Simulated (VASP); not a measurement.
Crystal: Co.

```
Co
1.0
     2.39957    0.00000    0.00000
    -1.19978    2.07809    0.00000
     0.00000    0.00000    3.86569
Co
2
Direct
  0.33333 0.66667 0.25000
  0.66667 0.33333 0.75000
```

Base run:

| Property | Result |
| --- | --- |
| Program | VASP 6.6.1 |
| Functional | LDA |
| Potentials or basis | VASP PAW LDA potentials, release 64 (Co) |
| Cutoff | 600 eV |
| k mesh | 15 × 15 × 8 |
| Occupations | fermi-dirac, width 0.1 eV |
| Spin | no spin polarisation |

Its results: band gap on the k mesh zero (bands 9 and 10 overlap by 1.74 eV); pressure -1.0 GPa.

**Question.** The run is repeated on the same cell with these changes: occupations from fermi-dirac, width 0.1 eV to gaussian, width 0.03 eV. What comes out?

**Answer.** Band gap on the k mesh zero (bands 9 and 10 overlap by 1.74 eV); pressure -2.0 GPa.

Caveats: the run has no spin polarisation.

Time and hardware: of two timed runs behind this (LDA single point; inputs of 2 atoms), the shorter took 29 s of wall time and the longer 43 s, on one MPI rank of Intel Xeon 8481C. The hosts were shared with other jobs, which can slow a run.
